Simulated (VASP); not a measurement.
Write the native input for VASP 6.6.1 that does the following.

| Quantity | Value |
| --- | --- |
| Task | single point |
| Functional | RPBE |
| Potentials or basis | VASP PAW PBE potentials, release 64 (Ni) |
| Cutoff | 520 eV |
| k mesh | 22 × 22 × 22 |
| Occupations | fermi-dirac, width 0.1 eV |
| Spin | no spin polarisation |
| Dipole correction | no |
| Further INCAR settings | ALGO = Normal; EDIFF = 1e-06; NBANDS = 11 |

The structure of Ni lies in POSCAR:

```
Ni
1.0
    2.3828464560      0.0000000000      0.0000000000
    0.0000000000      2.3828464560      0.0000000000
    0.0000000000      0.0000000000      2.3828464560
Ni
1
Direct
    0.0000000000      0.0000000000      0.0000000000
```

This isn't the form of Ni at room conditions, which is fcc.

The input as run:

INCAR

```
ALGO     = Normal         # electronic algorithm
EDIFF    = 1E-6           # SCF threshold, eV
ENCUT    = 520            # plane-wave cutoff, eV
GGA      = RP             # functional
ISIF     = 2              # what is computed and relaxed
ISMEAR   = -1             # smearing method
LASPH    = True           # aspherical terms in the spheres
LCHARG   = False          # write CHGCAR
LREAL    = False          # projectors in reciprocal space
LWAVE    = False          # write WAVECAR
NBANDS   = 11             # bands
NELM     = 100            # most SCF steps
PREC     = Accurate       # precision mode
SIGMA    = 0.1            # smearing width, eV
```

KPOINTS

```
k-points
0
Gamma
  22 22 22
```

Potentials or basis: VASP PAW PBE potentials, release 64 (Ni).

Command:

```bash
$ cat potpaw_PBE.64/Ni/POTCAR > POTCAR
$ mpirun -np 1 vasp_std > vasp.out
```

Results of the run:

```json
{
 "Pressure": "-4.5 GPa",
 "Band gap on the k mesh": "zero (bands 5 and 6 overlap by 1.12 eV)"
}
```

Caveat: the cell stands under tension; the PAW data sets were made with another functional, which shifts forces and pressure a little; the run has no spin polarisation.

Wall time 40 s on 1 thread of Intel Xeon 8259CL, on a shared host, peak memory 0.16 GiB.
